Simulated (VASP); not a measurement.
# HfHO2 in VASP: a series of runs

Runs on HfHO2. Level: PBE+D3(BJ). Tasks: single point.

Everything below comes from runs of VASP 6.6.1. Logs are shortened: lines on timing, memory, paths and dates and some standing lists are left out, and cuts for length are marked.

## (1) The cell of the first run

The cell holds a slab with vacuum, 4 atoms: a = 3.243 Å, b = 3.243 Å, c = 18.947 Å, α = 90.00°, β = 90.00°, γ = 120.00°.

## (2) Single point, PBE+D3(BJ), collinear spin

The input, INCAR:

```
SYSTEM = HfHO2
ALGO     = Normal         ! electronic algorithm
DIPOL    = 0.5 0.5 0.297
EDIFF    = 1E-6           ! SCF threshold, eV
ENCUT    = 520            ! plane-wave cutoff, eV
GGA      = PE             ! functional
GGA_COMPAT= .FALSE.      
IDIPOL   = 3            
ISIF     = 2              ! what is computed and relaxed
ISMEAR   = 0              ! smearing method
ISPIN    = 2              ! spin polarisation
IVDW     = 12             ! dispersion correction
LASPH    = .TRUE.         ! aspherical terms in the spheres
LCHARG   = .TRUE.         ! write CHGCAR
LDIPOL   = .TRUE.       
LELF     = .TRUE.         ! ELF
LMAXMIX  = 4              ! l up to which the mixer works
LORBIT   = 11             ! projections on sites
LREAL    = .FALSE.        ! projectors in reciprocal space
LVACPOTAV= .TRUE.       
LVHAR    = .TRUE.       
LWAVE    = .FALSE.        ! write WAVECAR
MAGMOM   = 0 0 0 1        ! initial moments
NBANDS   = 24             ! bands
NELM     = 200            ! most SCF steps
NELMDL   = -8           
PREC     = Accurate       ! precision mode
SIGMA    = 0.05           ! smearing width, eV
```

The input, KPOINTS:

```
k-points
0
G
  9 9 1
  0 0 0
```

The input, POSCAR:

```
HfHO2
1.0
    3.2429183338      0.0000000000      0.0000000000
   -1.6214591669      2.8084496594      0.0000000000
    0.0000000000      0.0000000000     18.9470812416
Hf O H
1 2 1
Direct
    0.0000000000      0.0000000000      0.2624964002
    0.3333333333      0.6666666667      0.3138784896
    0.6666666667      0.3333333333      0.2111143109
    0.4444444444      0.5555555556      0.4009631428
```

Potentials or basis: VASP PAW PBE potentials, release 64 (Hf_pv, O, H).

Run with:

```sh
$ cat potpaw_PBE.64/Hf_pv/POTCAR potpaw_PBE.64/O/POTCAR potpaw_PBE.64/H/POTCAR > POTCAR
$ mpirun -np 1 vasp_std > vasp.out
```

OUTCAR:

```text
SYSTEM = HfHO2
   EDIFF = 1E-6
   ENCUT = 520
   GGA = PE
   ISIF = 2
   ISMEAR = 0
   ISPIN = 2
   IVDW = 12
   LASPH = .TRUE.
   LORBIT = 11
   LREAL = .FALSE.
   NELM = 200
   NELMDL = -8
   PREC = Accurate
 IVDW          = 12

 ion  position               nearest neighbor table
   1  0.000  0.000  0.262-   3 2.11   3 2.11   3 2.11   2 2.11   2 2.11   2 2.11
   2  0.333  0.667  0.314-   1 2.11   1 2.11   1 2.11
   3  0.667  0.333  0.211-   1 2.11   1 2.11   1 2.11
   4  0.444  0.556  0.401-

  LATTYP: Found a hexagonal cell.
 ALAT       =     3.2429183338
 C/A-ratio  =     5.8426020304

  Lattice vectors:

 A1 = (   3.2429183338,   0.0000000000,   0.0000000000)
 A2 = (  -1.6214591669,   2.8084496594,   0.0000000000)
 A3 = (   0.0000000000,   0.0000000000,  18.9470812416)

Analysis of symmetry for initial positions (statically):
=====================================================================
 Subroutine PRICEL returns:
 Original cell was already a primitive cell.

 Routine SETGRP: Setting up the symmetry group for a
 hexagonal supercell.

 Subroutine GETGRP returns: Found  2 space group operations
 (whereof  2 operations were pure point group operations)
 out of a pool of 24 trial point group operations.

The static configuration has the point symmetry C_1h.

Analysis of symmetry for dynamics (positions and initial velocities):
=====================================================================
 Subroutine PRICEL returns:
 Original cell was already a primitive cell.

 Routine SETGRP: Setting up the symmetry group for a
 hexagonal supercell.

 Subroutine GETGRP returns: Found  2 space group operations
 (whereof  2 operations were pure point group operations)
 out of a pool of 24 trial point group operations.

The dynamic configuration has the point symmetry C_1h.

Analysis of structural, dynamic, and magnetic symmetry:
=====================================================================
 Subroutine PRICEL returns:
 Original cell was already a primitive cell.

 Routine SETGRP: Setting up the symmetry group for a
 hexagonal supercell.

 Subroutine GETGRP returns: Found  2 space group operations
 (whereof  2 operations were pure point group operations)
 out of a pool of 24 trial point group operations.

The overall configuration has the point symmetry C_1h.

 Subroutine INISYM returns: Found  2 space group operations
 (whereof  2 operations are pure point group operations),
 and found     1 'primitive' translations

----------------------------------------------------------------------------------------

                                     Primitive cell

  volume of cell :     172.5619

  direct lattice vectors                    reciprocal lattice vectors
     3.242918334  0.000000000  0.000000000     0.308364225  0.178034169  0.000000000
    -1.621459167  2.808449659  0.000000000     0.000000000  0.356068337  0.000000000
     0.000000000  0.000000000 18.947081242     0.000000000  0.000000000  0.052778578

  length of vectors
     3.242918334  3.242918334 18.947081242     0.356068337  0.356068337  0.052778578

  position of ions in fractional coordinates (direct lattice)
     0.000000000  0.000000000  0.262496400
     0.333333333  0.666666667  0.313878490
     0.666666667  0.333333333  0.211114311
     0.444444444  0.555555556  0.400963143

  ion indices of the primitive-cell ions
   primitive index   ion index
                 1           1
                 2           2
                 3           3
                 4           4

----------------------------------------------------------------------------------------

 KPOINTS: k-points

Automatic generation of k-mesh.
 Grid dimensions read from file:
 generate k-points for:    9    9    1

 Generating k-lattice:

  Cartesian coordinates                     Fractional coordinates (reciprocal lattice)
     0.034262692  0.019781574  0.000000000     0.111111111  0.000000000  0.000000000
     0.000000000  0.039563149  0.000000000     0.000000000  0.111111111  0.000000000
     0.000000000  0.000000000  0.052778578     0.000000000  0.000000000  1.000000000

  Length of vectors
     0.039563149  0.039563149  0.052778578

  Shift w.r.t. Gamma in fractional coordinates (k-lattice)
     0.000000000  0.000000000  0.000000000

 Subroutine IBZKPT returns following result:
 ===========================================

 Found     25 irreducible k-points:

 Following reciprocal coordinates:
            Coordinates               Weight
  0.000000  0.000000  0.000000      1.000000
  0.111111  0.000000  0.000000      4.000000
 -0.111111  0.111111  0.000000      2.000000
  0.222222  0.000000  0.000000      4.000000
 -0.222222  0.222222  0.000000      2.000000
  0.333333  0.000000  0.000000      4.000000
[... 16 lines left out ...]
 -0.222222 -0.444444  0.000000      4.000000
  0.444444  0.333333  0.000000      4.000000
   k-points           NKPTS =     25   k-points in BZ     NKDIM =     25   number of bands    NBANDS=     24
   number of dos      NEDOS =    301   number of ions     NIONS =      4
   total plane-waves  NPLWV =  82944
   dimension x,y,z NGX =    24 NGY =   24 NGZ =  144
   dimension x,y,z NGXF=    48 NGYF=   48 NGZF=  288
   ions per type =               1   2   1
   NGX,Y,Z   is equivalent  to a cutoff of  12.30, 12.30, 12.63 a.u.
   NGXF,Y,Z  is equivalent  to a cutoff of  24.61, 24.61, 25.27 a.u.
 SYSTEM =  HfHO2
   PREC   = accura    normal or accurate (medium, high low for compatibility)
   ISTART =      0    job   : 0-new  1-cont  2-samecut
   ICHARG =      2    charge: 1-file 2-atom 10-const
   ISPIN  =      2    spin polarized calculation?
   LNONCOLLINEAR =      F non collinear calculations
   LSORBIT =      F    spin-orbit coupling
   LASPH  =      T    aspherical Exc in radial PAW
   ENCUT  =  520.0 eV  38.22 Ry    6.18 a.u.   6.03  6.03 35.23*2*pi/ulx,y,z
   NELM   =    200;   NELMIN=  2; NELMDL= -8     # of ELM steps
   EDIFF  = 0.1E-05   stopping-criterion for ELM
   LREAL  =      F    real-space projection
   EDIFFG = 0.1E-04   stopping-criterion for IOM
   NSW    =      0    number of steps for IOM
   IBRION =     -1    ionic relax: 0-MD 1-quasi-New 2-CG
   NFREE  =      0    steps in history (QN), initial steepest desc. (CG)
   ISIF   =      2    stress and relaxation
   ISYM   =      2    0-nonsym 1-usesym 2-fastsym
   POTIM  = 0.5000    time-step for ionic-motion
   TEBEG  =    0.0;   TEEND  =   0.0 temperature during run
   PSTRESS=    0.0 pullay stress
   NELECT =      23.0000    total number of electrons
   NUPDOWN=      -1.0000    fix difference up-down
   EMIN   =  10.00;   EMAX   =-10.00  energy-range for DOS
   EFERMI =   0.00;   METHOD = LEGACY
   ISMEAR =     0;   SIGMA  =   0.05  broadening in eV -4-tet -1-fermi 0-gaus
   EFERMI_NEDOS =   21; number of points for ismear=-14 and -15
   IALGO  =     38    algorithm
   IMIX   =      4    mixing-type and parameters
     AMIX     =   0.40;   BMIX     =  1.00
     AMIX_MAG =   1.60;   BMIX_MAG =  1.00
  volume/ion in A,a.u.               =      43.14       291.13
  Fermi-wavevector in a.u.,A,eV,Ry     =   0.836249  1.580282  9.514730  0.699313
  Thomas-Fermi vector in A             =   1.949942
   LORBIT       =     11    0 simple, 1 ext, 2 COOP (PROOUT), +10 PAW based schemes
   GGA     = PE    functional components
   LHFCALC =     F    Hartree Fock is set to
   AEXX    =    0.0000 exact exchange contribution
   IVDW    =    12    specifies the selected vdW correction
   LEPSILON=     F    determine dielectric tensor
   LRPA    =     F    only Hartree local field effects (RPA)
 spin polarized calculation
 Gauss-broadening in eV      SIGMA  =   0.05
  energy-cutoff  :      520.00
  volume of cell :      172.56
 maximum number of plane-waves:      4704
   NGX = 13   NGY = 13   NGZ = 71

 number of electron      23.0000012 magnetization       1.0000000

 dipolmoment           0.000000      0.000000      0.069380 electrons x Angstroem

 Free energy of the ion-electron system (eV)
  ---------------------------------------------------
  ext. energy  EPLUGINS =         0.00000000
  ---------------------------------------------------
  free energy    TOTEN  =       -30.62556254 eV

  energy without entropy =      -30.62556254  energy(sigma->0) =      -30.62556254

 E-fermi :  -2.7946     XC(G=0):  -3.2841

 val. band max:       -3.0725477317   @ k =   0.3333   0.3333   0.0000
 cond. band min:      -1.5111436727   @ k =   0.0000   0.0000   0.0000
 fundamental gap:      1.5614040590
 Fermi energy:        -2.7945579745

 spin component 1

 k-point     1 :       0.0000    0.0000    0.0000
  band No.  band energies     occupation
      1     -35.3110      1.00000
      2     -34.8455      1.00000
      3     -34.8413      1.00000
      4     -23.4174      1.00000
      5     -21.5750      1.00000
      6     -10.0516      1.00000
[... 15 lines left out ...]
     22       4.4822      0.00000
     23       4.6679      0.00000

 k-point     2 :       0.1111    0.0000    0.0000
  band No.  band energies     occupation
      1     -35.2913      1.00000
      2     -34.9452      1.00000
      3     -34.8599      1.00000
      4     -23.2294      1.00000
      5     -21.6884      1.00000
      6     -10.0229      1.00000
[... 15 lines left out ...]
     22       4.7614      0.00000
     23       5.2363      0.00000
[... 544 lines left out ...]
     22       7.1179      0.00000
     23       7.3759      0.00000

 k-point    24 :       0.4444    0.3333    0.0000
  band No.  band energies     occupation
      1     -35.5046      1.00000
      2     -35.2013      1.00000
      3     -35.1219      1.00000
      4     -22.3772      1.00000
      5     -21.8431      1.00000
      6      -9.8063      1.00000
[... 15 lines left out ...]
     22       7.0600      0.00000
     23       7.3516      0.00000

 [... further k-points ...]

 spin component 2

 k-point     1 :       0.0000    0.0000    0.0000
  band No.  band energies     occupation
      1     -35.2905      1.00000
      2     -34.8210      1.00000
      3     -34.8027      1.00000
      4     -23.3496      1.00000
      5     -21.5136      1.00000
      6      -9.8078      1.00000
[... 15 lines left out ...]
     22       4.5265      0.00000
     23       5.0744      0.00000

 k-point     2 :       0.1111    0.0000    0.0000
  band No.  band energies     occupation
      1     -35.2708      1.00000
      2     -34.9174      1.00000
      3     -34.8242      1.00000
      4     -23.1604      1.00000
      5     -21.6287      1.00000
      6      -9.7820      1.00000
[... 15 lines left out ...]
     22       5.1730      0.00000
     23       5.4385      0.00000
[... 544 lines left out ...]
     22       7.4996      0.00000
     23       7.8332      0.00000

 k-point    24 :       0.4444    0.3333    0.0000
  band No.  band energies     occupation
      1     -35.4637      1.00000
      2     -35.1756      1.00000
      3     -35.1006      1.00000
      4     -22.2964      1.00000
      5     -21.7982      1.00000
      6      -9.7558      1.00000
[... 15 lines left out ...]
     22       7.5529      0.00000
     23       7.8399      0.00000

 [... further k-points ...]

 [bands above 23 left out]

------------------------ aborting loop because EDIFF is reached ----------------------------------------

 Edisp (eV)   -0.41147

 E8    (eV) :    -0.1737

  FORCE on cell =-STRESS in cart. coord.  units (eV):
  Direction    XX          YY          ZZ          XY          YZ          ZX
  --------------------------------------------------------------------------------------
  -------------------------------------------------------------------------------------
  Total      -0.31529    -0.32318     0.87155    -0.00683    -0.19735     0.34183
  in kB      -2.92734    -3.00059     8.09207    -0.06343    -1.83237     3.17375
  external pressure =        0.72 kB  Pullay stress =        0.00 kB

 VOLUME and BASIS-vectors are now :
 -----------------------------------------------------------------------------
  energy-cutoff  :      520.00
  volume of cell :      172.56
      direct lattice vectors                 reciprocal lattice vectors
     3.242918334  0.000000000  0.000000000     0.308364225  0.178034169  0.000000000
    -1.621459167  2.808449659  0.000000000     0.000000000  0.356068337  0.000000000
     0.000000000  0.000000000 18.947081242     0.000000000  0.000000000  0.052778578

 POSITION                                       TOTAL-FORCE (eV/Angst)
 -----------------------------------------------------------------------------------
      0.00000      0.00000      4.97354         0.013930     -0.008042     -0.234176
     -0.00000      1.87230      5.94708        -0.175333      0.101229     -0.698283
      1.62146      0.93615      4.00000        -0.024907      0.014380      0.232374
      0.54049      1.56025      7.59708         0.186311     -0.107566      0.700085
 -----------------------------------------------------------------------------------
    total drift:                               -0.000011      0.000006     -0.000246

  FREE ENERGIE OF THE ION-ELECTRON SYSTEM (eV)
  ---------------------------------------------------
  free  energy   TOTEN  =       -31.0370357419 eV

  energy  without entropy=      -31.0370357419  energy(sigma->0) =      -31.03703574

 vacuum level on the upper side and lower side of the slab         3.094         1.716

 total charge

# of ion       s       p       d       tot
------------------------------------------
    1        0.312   6.651   1.483   8.446
    2        1.573   3.493   0.000   5.066
    3        1.564   3.499   0.000   5.064
    4        0.396   0.004   0.000   0.400
--------------------------------------------------
tot          3.845  13.647   1.483  18.975

 magnetization (x)

# of ion       s       p       d       tot
------------------------------------------
    1        0.001   0.005   0.042   0.048
    2        0.018   0.042   0.000   0.059
    3        0.000   0.010   0.000   0.010
    4        0.346   0.001   0.000   0.347
--------------------------------------------------
tot          0.366   0.057   0.042   0.464
```

Wall time 3.9 min (1 thread of Oxide Virtual Turin-like, shared host); peak memory 0.43 GiB.

Results:

| Item | Value |
| --- | --- |
| Free energy | -31.0370 eV |
| Largest force | 0.732 eV/Å |
| Band gap on the k mesh | 1.56 eV (least direct gap 1.75 eV) |
| Net moment | 1.00 μB per cell |
| Site moments | Hf +0.05; O +0.06, +0.01; H +0.35 μB |
| Valence electrons inside the program's atomic spheres | Hf 8.45; O 5.07, 5.06; H 0.40 |
| Dispersion energy per atom | -0.103 eV |

Forces in eV/Å, atoms in the order of the input:
```
Hf   0.014 -0.008 -0.234
O   -0.175  0.101 -0.698
O   -0.025  0.014  0.232
H    0.186 -0.108  0.700
```

Caveat: spin-orbit coupling is left out, which moves the levels of the heavy elements.

## (3) Single point, PBE+D3(BJ), collinear spin

The input, INCAR:

```
SYSTEM = HfHO2
  PREC = Accurate
  ENCUT = 520
  EDIFF = 1E-6
  ISMEAR = 0
  SIGMA = 0.05
  LREAL = .FALSE.
  LASPH = .TRUE.
  NELM = 200
  ALGO = Normal
  ISIF = 2
  LWAVE = .FALSE.
  LCHARG = .TRUE.
  ISPIN = 2
  MAGMOM = 0 0 0 1
  LORBIT = 11
  LMAXMIX = 4
  LDIPOL = .TRUE.
  IDIPOL = 3
  DIPOL = 0.5 0.5 0.313
  GGA = PE
  IVDW = 12
  LELF = .TRUE.
  LVHAR = .TRUE.
  LVACPOTAV = .TRUE.
  NBANDS = 24
  GGA_COMPAT = .FALSE.
  NELMDL = -8
```

The input, KPOINTS:

```
regular mesh
0
G
  9 9 1
  0 0 0
```

POSCAR: that of step 2 with these lines changed.

```diff
@@ -11,2 +11,2 @@
     0.6666666667      0.3333333333      0.2111143109
-    0.4444444444      0.5555555556      0.4009631428
+    0.4444444444      0.5555555556      0.4642974361
```

Potentials or basis: VASP PAW PBE potentials, release 64 (Hf_pv, O, H).

Run with:

```sh
$ cat potpaw_PBE.64/Hf_pv/POTCAR potpaw_PBE.64/O/POTCAR potpaw_PBE.64/H/POTCAR > POTCAR
$ mpirun -np 1 vasp_std > vasp.out
```

Wall time 4 min (1 thread of Oxide Virtual Turin-like, shared host); peak memory 0.42 GiB.

The run converged. Its results:

```yaml
Free_energy: -31.2965 eV
Largest_force: 0.227 eV/Å
Band_gap_on_the_k_mesh: 3.74 eV (least direct gap 3.95 eV)
Net_moment: 1.00 μB per cell
Site_moments: Hf +0.00; O +0.01, +0.00; H +0.38 μB
Valence_electrons_inside_the_program's_atomic_spheres: Hf 8.44; O 5.07; H 0.38
Dispersion_energy_per_atom: -0.092 eV
```

Forces on the atoms (eV/Å):
```
Hf   0.001 -0.001  0.017
O   -0.007  0.004 -0.227
O   -0.001  0.000  0.209
H    0.007 -0.004  0.002
```

Levels at points of the mesh, in eV from the valence-band top:
Spin up:
| k point | band 9 | band 10 | band 11 | band 12 | band 13 | band 14 | band 15 | band 16 |
| --- | --- | --- | --- | --- | --- | --- | --- | --- |
| (0.00, 0.00, 0.00) | -2.02 | -1.37 | -1.37 | -1.32 | 4.02 | 4.02 | 4.52 | 6.28 |
Spin down:
```csv
k point,band 7,band 8,band 9,band 10,band 11,band 12,band 13,band 14,band 15,band 16
"(0.00, 0.00, 0.00)",-4.65,-4.31,-1.76,-1.36,-1.36,3.99,4.03,4.03,4.92,6.30
```

Caveat: spin-orbit coupling is left out, which moves the levels of the heavy elements.

## (4) Single point, PBE+D3(BJ), collinear spin

The input, INCAR:

```
SYSTEM = HfHO2
PREC = Accurate
ENCUT = 520
EDIFF = 1E-6
ISMEAR = 0
SIGMA = 0.05
LREAL = .FALSE.
LASPH = .TRUE.
NELM = 200
ALGO = Normal
ISIF = 2
LWAVE = .FALSE.
LCHARG = .FALSE.
ISPIN = 2
MAGMOM = 0 0 0 1
LORBIT = 11
LMAXMIX = 4
LDIPOL = .TRUE.
IDIPOL = 3
DIPOL = 0.5 0.5 0.287
GGA = PE
IVDW = 12
NBANDS = 24
GGA_COMPAT = .FALSE.
NELMDL = -8
```

The input, KPOINTS:

```
Automatic mesh
0
G
  9 9 1
  0 0 0
```

POSCAR: that of step 3 with these lines changed.

```diff
@@ -11,2 +11,2 @@
     0.6666666667      0.3333333333      0.2111143109
-    0.4444444444      0.5555555556      0.4642974361
+    0.8888888889      0.1111111111      0.3592680664
```

Run with:

```sh
$ cat potpaw_PBE.64/Hf_pv/POTCAR potpaw_PBE.64/O/POTCAR potpaw_PBE.64/H/POTCAR > POTCAR
$ mpirun -np 1 vasp_std > vasp.out
```

Run time: 5.4 min. Hardware: 1 thread of Oxide Virtual Turin-like, shared host; peak memory 0.43 GiB.

The run converged. Its results:

| Property | Result |
| --- | --- |
| Free energy | -30.9551 eV |
| Largest force | 0.994 eV/Å |
| Band gap on the k mesh | 0.98 eV (least direct gap 1.66 eV) |
| Net moment | 1.00 μB per cell |
| Site moments | Hf +0.14; O +0.23, +0.03; H +0.28 μB |
| Valence electrons inside the program's atomic spheres | Hf 8.56; O 5.05, 5.06; H 0.45 |
| Dispersion energy per atom | -0.099 eV |

Forces on the atoms (eV/Å):
```
Hf   0.136 -0.078 -0.873
O   -0.360  0.208 -0.446
O    0.041 -0.024  0.348
H    0.183 -0.105  0.971
```

Levels at points of the mesh, in eV from the valence-band top:
Spin up:
```
           k point  band 9  band 10  band 11  band 12  band 13  band 14  band 15  band 16
(0.00, 0.00, 0.00)   -3.42    -2.48    -2.33    -0.69     3.21     3.29     4.49     5.25
```
Spin down:
| k point | band 8 | band 9 | band 10 | band 11 | band 12 | band 13 | band 14 | band 15 |
| --- | --- | --- | --- | --- | --- | --- | --- | --- |
| (0.00, 0.00, 0.00) | -5.41 | -2.96 | -2.25 | -2.21 | 0.98 | 3.35 | 3.36 | 4.90 |

Caveat: spin-orbit coupling is left out, which moves the levels of the heavy elements.

## (5) Overview

```csv
cell,gap on the mesh (eV),moment (μB),largest force (eV/Å)
"as given, atomic positions A",1.56,1.00,0.73
"as given, atomic positions B",3.74,1.00,0.23
"as given, atomic positions C",0.98,1.00,0.99
```

Alike in all rows: task single point; level PBE+D3(BJ); potentials or basis VASP PAW PBE potentials, release 64 (Hf_pv, O, H); spin collinear; k mesh 9 × 9 × 1; cutoff (eV) 520; smearing gaussian 0.05 eV.

Caveats: spin-orbit coupling is left out, which moves the levels of the heavy elements.

Absolute energies hang on the potentials; compare differences alone.
